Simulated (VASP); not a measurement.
# AlCo (Pm-3m) in VASP: relaxation of cell and atoms with PBE

Aim: the relaxation of cell and atoms of AlCo with PBE.

Everything below comes from runs of VASP 6.6.1. Logs are shortened: lines on timing, memory, paths and dates and some standing lists are left out, and cuts for length are marked.

## Step 1: The cell of the first run

The structure is cubic, space group Pm-3m (No. 221). Conventional cell: a = 2.852 Å, b = 2.852 Å, c = 2.852 Å, α = 90.00°, β = 90.00°, γ = 90.00°. Al (site symmetry m-3m) has 8 Co at 2.47 Å and 6 Al at 2.85 Å within 3.3 Å. Co (site symmetry m-3m) has 8 Al at 2.47 Å and 6 Co at 2.85 Å within 3.3 Å.

## Step 2: Relaxation of cell and atoms, PBE

Contents of INCAR:

```
SYSTEM = AlCo
PREC     = Accurate       ! precision mode
ENCUT    = 600            ! plane-wave cutoff, eV
EDIFF    = 1E-7           ! SCF threshold, eV
ISMEAR   = 0              ! smearing method
SIGMA    = 0.1            ! smearing width, eV
LREAL    = .False.        ! projectors in reciprocal space
LASPH    = .True.         ! aspherical terms in the spheres
NELM     = 100            ! most SCF steps
ALGO     = Normal         ! electronic algorithm
ISIF     = 3              ! what is computed and relaxed
LWAVE    = .False.        ! write WAVECAR
LCHARG   = .False.        ! write CHGCAR
GGA      = PE             ! functional
IBRION   = 2              ! ionic algorithm
NSW      = 100            ! ionic steps
EDIFFG   = -0.01          ! ionic threshold
```

Contents of KPOINTS:

```
regular mesh
0
Gamma
  20 20 20
  0 0 0
```

Contents of POSCAR:

```
AlCo
1.0
    2.8522915584      0.0000000000      0.0000000000
    0.0000000000      2.8522915584      0.0000000000
    0.0000000000      0.0000000000      2.8522915584
Al Co
1 1
Direct
    0.5000000000      0.5000000000      0.5000000000
    0.0000000000      0.0000000000      0.0000000000
```

Potentials or basis: VASP PAW PBE potentials, release 64 (Al, Co).

Launch:

```sh
> cat potpaw_PBE.64/Al/POTCAR potpaw_PBE.64/Co/POTCAR > POTCAR
> mpirun -np 1 vasp_std > vasp.out
```

OUTCAR:

```text
SYSTEM = AlCo
   PREC = Accurate
   ENCUT = 600
   EDIFF = 1E-7
   ISMEAR = 0
   LREAL = .False.
   LASPH = .True.
   NELM = 100
   ISIF = 3
   GGA = PE
   IBRION = 2
   NSW = 100
   EDIFFG = -0.01

 ion  position               nearest neighbor table
   1  0.500  0.500  0.500-   2 2.47   2 2.47   2 2.47   2 2.47   2 2.47   2 2.47   2 2.47   2 2.47

   2  0.000  0.000  0.000-   1 2.47   1 2.47   1 2.47   1 2.47   1 2.47   1 2.47   1 2.47   1 2.47

  LATTYP: Found a simple cubic cell.
 ALAT       =     2.8522915584

  Lattice vectors:

 A1 = (   2.8522915584,   0.0000000000,   0.0000000000)
 A2 = (   0.0000000000,   2.8522915584,   0.0000000000)
 A3 = (   0.0000000000,   0.0000000000,   2.8522915584)

Analysis of symmetry for initial positions (statically):
=====================================================================
 Subroutine PRICEL returns:
 Original cell was already a primitive cell.

 Routine SETGRP: Setting up the symmetry group for a
 simple cubic supercell.

 Subroutine GETGRP returns: Found 48 space group operations
 (whereof 48 operations were pure point group operations)
 out of a pool of 48 trial point group operations.

The static configuration has the point symmetry O_h .

Analysis of symmetry for dynamics (positions and initial velocities):
=====================================================================
 Subroutine PRICEL returns:
 Original cell was already a primitive cell.

 Routine SETGRP: Setting up the symmetry group for a
 simple cubic supercell.

 Subroutine GETGRP returns: Found 48 space group operations
 (whereof 48 operations were pure point group operations)
 out of a pool of 48 trial point group operations.

The dynamic configuration has the point symmetry O_h .

 Subroutine INISYM returns: Found 48 space group operations
 (whereof 48 operations are pure point group operations),
 and found     1 'primitive' translations

----------------------------------------------------------------------------------------

                                     Primitive cell

  volume of cell :      23.2050

  direct lattice vectors                    reciprocal lattice vectors
     2.852291558  0.000000000  0.000000000     0.350595295  0.000000000  0.000000000
     0.000000000  2.852291558  0.000000000     0.000000000  0.350595295  0.000000000
     0.000000000  0.000000000  2.852291558     0.000000000  0.000000000  0.350595295

  length of vectors
[... 95 lines left out ...]
   EMIN   =  10.00;   EMAX   =-10.00  energy-range for DOS
   EFERMI =   0.00;   METHOD = LEGACY
   ISMEAR =     0;   SIGMA  =   0.10  broadening in eV -4-tet -1-fermi 0-gaus
   EFERMI_NEDOS =   21; number of points for ismear=-14 and -15
   IALGO  =     38    algorithm
   IMIX   =      4    mixing-type and parameters
     AMIX     =   0.40;   BMIX     =  1.00
     AMIX_MAG =   1.60;   BMIX_MAG =  1.00
  volume/ion in A,a.u.               =      11.60        78.30
  Fermi-wavevector in a.u.,A,eV,Ry     =   1.314038  2.483172 23.493131  1.726696
  Thomas-Fermi vector in A             =   2.444319
   LORBIT       =      0    0 simple, 1 ext, 2 COOP (PROOUT), +10 PAW based schemes
   GGA     = PE    functional components
   LHFCALC =     F    Hartree Fock is set to
   AEXX    =    0.0000 exact exchange contribution
   IVDW    =     0    specifies the selected vdW correction
   LEPSILON=     F    determine dielectric tensor
   LRPA    =     F    only Hartree local field effects (RPA)
 conjugate gradient relaxation of ions
 non-spin polarized calculation
 Gauss-broadening in eV      SIGMA  =   0.10
  energy-cutoff  :      600.00
  volume of cell :       23.21
 maximum number of plane-waves:       804
 NGX is ok and might be reduce to    24
   NGX = 11   NGY = 11   NGZ = 11

--------------------------------------- Ionic step        1  -------------------------------------------

 number of electron      11.9999996 magnetization

 Free energy of the ion-electron system (eV)
  ---------------------------------------------------
  ext. energy  EPLUGINS =         0.00000000
  ---------------------------------------------------
  free energy    TOTEN  =       -11.99050486 eV

  energy without entropy =      -11.98685234  energy(sigma->0) =      -11.98867860

------------------------ aborting loop because EDIFF is reached ----------------------------------------

  FORCE on cell =-STRESS in cart. coord.  units (eV):
  Direction    XX          YY          ZZ          XY          YZ          ZX
  --------------------------------------------------------------------------------------
  -------------------------------------------------------------------------------------
  Total       -0.0264057     -0.0264057     -0.0264057      0.0000000      0.0000000     -0.0000000
  in kB       -1.8231664     -1.8231664     -1.8231664      0.0000000      0.0000000     -0.0000000
  external PRESSURE =      -1.8231664 kB  Pullay stress =       0.0000000 kB
[... 59 lines left out ...]
--------------------------------------- Ionic step        3  -------------------------------------------

 number of electron      11.9999996 magnetization

 Free energy of the ion-electron system (eV)
  ---------------------------------------------------
  ext. energy  EPLUGINS =         0.00000000
  ---------------------------------------------------
  free energy    TOTEN  =       -11.99052044 eV

  energy without entropy =      -11.98687842  energy(sigma->0) =      -11.98869943

 E-fermi :  10.5635     XC(G=0): -12.2589

 val. band max:       10.5610085706   @ k =   0.5000   0.3500   0.0500
 cond. band min:      10.5755295585   @ k =   0.5000   0.4000   0.1500
 fundamental gap:      0.0145209879
 Fermi energy:        10.5635046587

 k-point     1 :       0.0000    0.0000    0.0000
  band No.  band energies     occupation
      1      -0.5084      2.00000
      2       7.6035      2.00000
      3       7.6035      2.00000
      4       9.7151      2.00000
      5       9.7151      2.00000
      6       9.7151      2.00000
      7      16.5162      0.00000
      8      16.5162      0.00000
      9      16.5162      0.00000
     10      19.2859      0.00000
[... 287 lines left out ...]
 k-point    24 :       0.2000    0.1000    0.0000
  band No.  band energies     occupation
      1       0.4259      2.00000
      2       7.4666      2.00000
      3       7.7913      2.00000
      4       9.2461      2.00000
      5       9.3863      2.00000
      6       9.6648      2.00000
      7      13.0582      0.00000
      8      15.8901      0.00000
      9      17.7593      0.00000
     10      20.1286      0.00000

 [... further k-points ...]
[... 5 lines left out ...]
  --------------------------------------------------------------------------------------
  -------------------------------------------------------------------------------------
  Total        0.0017666      0.0017666      0.0017666      0.0000000     -0.0000000     -0.0000000
  in kB        0.1221143      0.1221143      0.1221143      0.0000000     -0.0000000     -0.0000000
  external PRESSURE =       0.1221143 kB  Pullay stress =       0.0000000 kB
[... 17 lines left out ...]
  FREE ENERGIE OF THE ION-ELECTRON SYSTEM (eV)
  ---------------------------------------------------
  free  energy   TOTEN  =       -11.9905204394 eV

  energy  without entropy=      -11.9868784221  energy(sigma->0) =      -11.98869943

 reached required accuracy - stopping structural energy minimisation
```

CONTCAR:

```text
AlCo
   1.00000000000000
     2.8512078696414469   -0.0000000000000000   -0.0000000000000000
     0.0000000000000000    2.8512078696414469    0.0000000000000000
     0.0000000000000000    0.0000000000000000    2.8512078696414469
  Al              Co
     1     1
Direct
     0.5000000000000000    0.5000000000000000    0.5000000000000000
     0.0000000000000000    0.0000000000000000    0.0000000000000000

  0.00000000E+00  0.00000000E+00  0.00000000E+00
  0.00000000E+00  0.00000000E+00  0.00000000E+00
```

Wall time 47 s (1 thread of Intel Xeon 6975P-C (Granite Rapids), shared host); peak memory 0.22 GiB.

Results:

* Free energy: -11.9905 eV
* Relaxed volume: 11.59 Å³/atom
* Relaxed cell: a = 2.851 Å, b = 2.851 Å, c = 2.851 Å, α = 90.00°, β = 90.00°, γ = 90.00°
* Space group after relaxing (to 0.1 Å): Pm-3m (No. 221)
* Energy gained by relaxing: 0.0 meV/atom
* Ionic steps: 3
* Pressure after relaxing: 0.0 GPa
* Band gap on the k mesh: zero (bands 6 and 7 overlap by 2.63 eV)

Final structure:
```xyz
2
Lattice="2.8512 0.0000 0.0000 0.0000 2.8512 0.0000 0.0000 0.0000 2.8512" Properties=species:S:1:pos:R:3 pbc="T T T"
Al    1.4256    1.4256    1.4256
Co    0.0000    0.0000    0.0000
```

Levels at points of the mesh, in eV from the Fermi level:
```
           k point  band 3  band 4  band 5  band 6  band 7  band 8  band 9  band 10
(0.00, 0.00, 0.00)   -2.96   -0.85   -0.85   -0.85    5.95    5.95    5.95     8.72
(0.50, 0.00, 0.00)   -2.37   -1.72   -1.72   -0.74    0.17    8.39   10.60    10.60
(0.50, 0.50, 0.00)   -2.68   -2.68   -1.51   -1.51   -0.25    2.41    3.43    12.73
(0.50, 0.50, 0.50)   -3.94   -0.21   -0.21    2.38    2.38    2.38    4.09     5.30
```

Caveat: the run has no spin polarisation.
